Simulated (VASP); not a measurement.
# Bi (Pm-3m) in VASP: single point with PBEsol

Aim: the single point of Bi with PBEsol.

Program: VASP 6.6.1. These are calculated values, not measurements. Logs are shortened: lines on timing, memory, paths and dates and some standing lists are left out, and cuts for length are marked.

### Step 1. The cell of the first run

It takes space group Pm-3m (No. 221, cubic). Conventional cell: a = 3.218 Å, b = 3.218 Å, c = 3.218 Å, α = 90.00°, β = 90.00°, γ = 90.00°. Bi (site symmetry m-3m) has 6 Bi at 3.22 Å within 4.2 Å.

This isn't the form of Bi at room conditions, which is rhombohedral.

### Step 2. Single point, PBEsol

Contents of INCAR:

```
SYSTEM = Bi
ALGO = Normal
EDIFF = 1E-6
ENCUT = 500
GGA = PS
GGA_COMPAT = .FALSE.
ISIF = 2
ISMEAR = -1
LASPH = .TRUE.
LCHARG = .FALSE.
LREAL = .FALSE.
LWAVE = .FALSE.
NBANDS = 14
NELM = 120
PREC = Accurate
SIGMA = 0.05
```

Contents of KPOINTS:

```
k-points
0
G
  7 7 7
  0 0 0
```

Contents of POSCAR:

```
Bi
1.0
    3.2180219830      0.0000000000      0.0000000000
    0.0000000000      3.2180219830      0.0000000000
    0.0000000000      0.0000000000      3.2180219830
Bi
1
Direct
    0.0000000000      0.0000000000      0.0000000000
```

Potentials or basis: VASP PAW PBE potentials, release 64 (Bi_d).

Launch:

```
> cat potpaw_PBE.64/Bi_d/POTCAR > POTCAR
> mpirun -np 1 vasp_std > vasp.out
```

OUTCAR:

```text
SYSTEM = Bi
   EDIFF = 1E-6
   ENCUT = 500
   GGA = PS
   ISIF = 2
   ISMEAR = -1
   LASPH = .TRUE.
   LREAL = .FALSE.
   NELM = 120
   PREC = Accurate

 ion  position               nearest neighbor table
   1  0.000  0.000  0.000-

  LATTYP: Found a simple cubic cell.
 ALAT       =     3.2180219830

  Lattice vectors:

 A1 = (   3.2180219830,   0.0000000000,   0.0000000000)
 A2 = (   0.0000000000,   3.2180219830,   0.0000000000)
 A3 = (   0.0000000000,   0.0000000000,   3.2180219830)

Analysis of symmetry for initial positions (statically):
=====================================================================
 Subroutine PRICEL returns:
 Original cell was already a primitive cell.

 Routine SETGRP: Setting up the symmetry group for a
 simple cubic supercell.

 Subroutine GETGRP returns: Found 48 space group operations
 (whereof 48 operations were pure point group operations)
 out of a pool of 48 trial point group operations.

The static configuration has the point symmetry O_h .

Analysis of symmetry for dynamics (positions and initial velocities):
=====================================================================
 Subroutine PRICEL returns:
 Original cell was already a primitive cell.

 Routine SETGRP: Setting up the symmetry group for a
 simple cubic supercell.

 Subroutine GETGRP returns: Found 48 space group operations
 (whereof 48 operations were pure point group operations)
 out of a pool of 48 trial point group operations.

The dynamic configuration has the point symmetry O_h .

 Subroutine INISYM returns: Found 48 space group operations
 (whereof 48 operations are pure point group operations),
 and found     1 'primitive' translations

----------------------------------------------------------------------------------------

                                     Primitive cell

  volume of cell :      33.3248

  direct lattice vectors                    reciprocal lattice vectors
     3.218021983  0.000000000  0.000000000     0.310749897  0.000000000  0.000000000
     0.000000000  3.218021983  0.000000000     0.000000000  0.310749897  0.000000000
     0.000000000  0.000000000  3.218021983     0.000000000  0.000000000  0.310749897

  length of vectors
     3.218021983  3.218021983  3.218021983     0.310749897  0.310749897  0.310749897

  position of ions in fractional coordinates (direct lattice)
     0.000000000  0.000000000  0.000000000

  ion indices of the primitive-cell ions
   primitive index   ion index
                 1           1

----------------------------------------------------------------------------------------

 KPOINTS: k-points

Automatic generation of k-mesh.
 Grid dimensions read from file:
 generate k-points for:    7    7    7

 Generating k-lattice:

  Cartesian coordinates                     Fractional coordinates (reciprocal lattice)
     0.044392842  0.000000000  0.000000000     0.142857143  0.000000000  0.000000000
     0.000000000  0.044392842  0.000000000     0.000000000  0.142857143  0.000000000
     0.000000000  0.000000000  0.044392842     0.000000000  0.000000000  0.142857143

  Length of vectors
     0.044392842  0.044392842  0.044392842

  Shift w.r.t. Gamma in fractional coordinates (k-lattice)
     0.000000000  0.000000000  0.000000000

 Subroutine IBZKPT returns following result:
 ===========================================

 Found     20 irreducible k-points:

 Following reciprocal coordinates:
            Coordinates               Weight
  0.000000  0.000000  0.000000      1.000000
  0.142857  0.000000  0.000000      6.000000
  0.285714  0.000000  0.000000      6.000000
  0.428571  0.000000  0.000000      6.000000
  0.142857  0.142857  0.000000     12.000000
  0.285714  0.142857  0.000000     24.000000
[... 12 lines left out ...]
  0.428571  0.428571  0.285714     24.000000
  0.428571  0.428571  0.428571      8.000000
   k-points           NKPTS =     20   k-points in BZ     NKDIM =     20   number of bands    NBANDS=     14
   number of dos      NEDOS =    301   number of ions     NIONS =      1
   total plane-waves  NPLWV =  13824
   dimension x,y,z NGX =    24 NGY =   24 NGZ =   24
   dimension x,y,z NGXF=    48 NGYF=   48 NGZF=   48
   ions per type =               1
   NGX,Y,Z   is equivalent  to a cutoff of  12.40, 12.40, 12.40 a.u.
   NGXF,Y,Z  is equivalent  to a cutoff of  24.80, 24.80, 24.80 a.u.
 SYSTEM =  Bi
   PREC   = accura    normal or accurate (medium, high low for compatibility)
   ISTART =      0    job   : 0-new  1-cont  2-samecut
   ICHARG =      2    charge: 1-file 2-atom 10-const
   ISPIN  =      1    spin polarized calculation?
   LNONCOLLINEAR =      F non collinear calculations
   LSORBIT =      F    spin-orbit coupling
   LASPH  =      T    aspherical Exc in radial PAW
   ENCUT  =  500.0 eV  36.75 Ry    6.06 a.u.   5.87  5.87  5.87*2*pi/ulx,y,z
   NELM   =    120;   NELMIN=  2; NELMDL= -5     # of ELM steps
   EDIFF  = 0.1E-05   stopping-criterion for ELM
   LREAL  =      F    real-space projection
   EDIFFG = 0.1E-04   stopping-criterion for IOM
   NSW    =      0    number of steps for IOM
   IBRION =     -1    ionic relax: 0-MD 1-quasi-New 2-CG
   NFREE  =      0    steps in history (QN), initial steepest desc. (CG)
   ISIF   =      2    stress and relaxation
   ISYM   =      2    0-nonsym 1-usesym 2-fastsym
   POTIM  = 0.5000    time-step for ionic-motion
   TEBEG  =    0.0;   TEEND  =   0.0 temperature during run
   PSTRESS=    0.0 pullay stress
   NELECT =      15.0000    total number of electrons
   NUPDOWN=      -1.0000    fix difference up-down
   EMIN   =  10.00;   EMAX   =-10.00  energy-range for DOS
   EFERMI =   0.00;   METHOD = LEGACY
   ISMEAR =    -1;   SIGMA  =   0.05  broadening in eV -4-tet -1-fermi 0-gaus
   EFERMI_NEDOS =   21; number of points for ismear=-14 and -15
   IALGO  =     38    algorithm
   IMIX   =      4    mixing-type and parameters
     AMIX     =   0.40;   BMIX     =  1.00
     AMIX_MAG =   1.60;   BMIX_MAG =  1.00
  volume/ion in A,a.u.               =      33.32       224.89
  Fermi-wavevector in a.u.,A,eV,Ry     =   1.254632  2.370910 21.416939  1.574101
  Thomas-Fermi vector in A             =   2.388427
   LORBIT       =      0    0 simple, 1 ext, 2 COOP (PROOUT), +10 PAW based schemes
   GGA     = PS    functional components
   LHFCALC =     F    Hartree Fock is set to
   AEXX    =    0.0000 exact exchange contribution
   IVDW    =     0    specifies the selected vdW correction
   LEPSILON=     F    determine dielectric tensor
   LRPA    =     F    only Hartree local field effects (RPA)
 non-spin polarized calculation
  energy-cutoff  :      500.00
  volume of cell :       33.32
 maximum number of plane-waves:       870
 NGX is ok and might be reduce to    24

 number of electron      15.0000010 magnetization

 Free energy of the ion-electron system (eV)
  ---------------------------------------------------
  ext. energy  EPLUGINS =         0.00000000
  ---------------------------------------------------
  free energy    TOTEN  =        -4.31138543 eV

  energy without entropy =       -4.30933520  energy(sigma->0) =       -4.31036032

 E-fermi :   6.4680     XC(G=0):  -9.9883

 val. band max:        6.2921202780   @ k =   0.4286   0.2857   0.1429
 cond. band min:       6.9816146668   @ k =   0.4286   0.2857   0.2857
 fundamental gap:      0.6894943889
 Fermi energy:         6.4679928074

 k-point     1 :       0.0000    0.0000    0.0000
  band No.  band energies     occupation
      1     -16.1523      2.00000
      2     -16.1523      2.00000
      3     -15.7924      2.00000
      4     -15.7924      2.00000
      5     -15.7924      2.00000
      6      -6.5549      2.00000
      7       9.9981      0.00000
      8       9.9981      0.00000
      9       9.9981      0.00000
     10      13.1841      0.00000
     11      14.6960      0.00000
     12      14.6960      0.00000
     13      23.8435      0.00000
     14      23.8435      0.00000

 k-point     2 :       0.1429    0.0000    0.0000
  band No.  band energies     occupation
      1     -16.1494      2.00000
      2     -16.0964      2.00000
      3     -15.8100      2.00000
      4     -15.8100      2.00000
      5     -15.7909      2.00000
      6      -6.2933      2.00000
      7       7.4071      0.00000
      8      10.2898      0.00000
      9      10.2898      0.00000
     10      13.8737      0.00000
     11      14.8953      0.00000
     12      17.3004      0.00000
     13      22.2896      0.00000
     14      23.1118      0.00000

 k-point     3 :       0.2857    0.0000    0.0000
  band No.  band energies     occupation
      1     -16.1428      2.00000
      2     -15.9710      2.00000
      3     -15.8494      2.00000
      4     -15.8494      2.00000
      5     -15.7877      2.00000
      6      -5.5657      2.00000
      7       4.1507      2.00000
      8      11.0502      0.00000
      9      11.0502      0.00000
     10      14.6329      0.00000
     11      15.5016      0.00000
     12      19.9932      0.00000
     13      20.2442      0.00000
     14      20.9495      0.00000
[... 256 lines left out ...]
 k-point    19 :       0.4286    0.4286    0.2857
  band No.  band energies     occupation
      1     -15.9851      2.00000
      2     -15.9418      2.00000
      3     -15.9413      2.00000
      4     -15.7977      2.00000
      5     -15.6851      2.00000
      6      -1.9385      2.00000
      7       4.7153      2.00000
      8       4.7471      2.00000
      9       7.8441      0.00000
     10      10.9198      0.00000
     11      13.9572      0.00000
     12      14.2253      0.00000
     13      16.8501      0.00000
     14      25.9984      0.00000

 k-point    20 :       0.4286    0.4286    0.4286
  band No.  band energies     occupation
      1     -15.9807      2.00000
      2     -15.9798      2.00000
      3     -15.9798      2.00000
      4     -15.6829      2.00000
      5     -15.6829      2.00000
      6      -1.0811      2.00000
      7       5.4480      2.00000
      8       5.4480      2.00000
      9       5.5456      2.00000
     10      11.7016      0.00000
     11      12.5067      0.00000
     12      12.5067      0.00000
     13      14.6746      0.00000
     14      28.4854      0.00000

------------------------ aborting loop because EDIFF is reached ----------------------------------------

  FORCE on cell =-STRESS in cart. coord.  units (eV):
  Direction    XX          YY          ZZ          XY          YZ          ZX
  --------------------------------------------------------------------------------------
  -------------------------------------------------------------------------------------
  Total       -0.0028087     -0.0028087     -0.0028087     -0.0000000     -0.0000000      0.0000000
  in kB       -0.1350360     -0.1350360     -0.1350360     -0.0000000     -0.0000000      0.0000000
  external PRESSURE =      -0.1350360 kB  Pullay stress =       0.0000000 kB

 VOLUME and BASIS-vectors are now :
 -----------------------------------------------------------------------------
  energy-cutoff  :      500.00
  volume of cell :       33.32
      direct lattice vectors                 reciprocal lattice vectors
     3.218021983  0.000000000  0.000000000     0.310749897  0.000000000  0.000000000
     0.000000000  3.218021983  0.000000000     0.000000000  0.310749897  0.000000000
     0.000000000  0.000000000  3.218021983     0.000000000  0.000000000  0.310749897

 POSITION                                       TOTAL-FORCE (eV/Angst)
 -----------------------------------------------------------------------------------
      0.00000      0.00000      0.00000         0.000000      0.000000      0.000000
 -----------------------------------------------------------------------------------
    total drift:                                0.000000     -0.000000      0.000000

  FREE ENERGIE OF THE ION-ELECTRON SYSTEM (eV)
  ---------------------------------------------------
  free  energy   TOTEN  =        -4.3113854269 eV

  energy  without entropy=       -4.3093352034  energy(sigma->0) =       -4.31036032
```

It took 5.2 s on 1 thread of Intel Xeon 8481C, shared host; peak memory 0.13 GiB.

Results:

- Free energy: -4.3114 eV
- Pressure: 0.0 GPa
- Band gap on the k mesh: zero (an odd number of electrons rules out a gap without spin polarisation)

Levels at points of the mesh, in eV from the Fermi level:
```csv
k point,band 4,band 5,band 6,band 7,band 8,band 9,band 10,band 11
"(0.00, 0.00, 0.00)",-22.26,-22.26,-13.02,3.53,3.53,3.53,6.72,8.23
```

Caveat: the PAW data sets were made with another functional, which shifts forces and pressure a little; spin-orbit coupling is left out, which moves the levels of the heavy elements.

The gap in the log of VASP goes by the Fermi energy; the results here count the filled bands.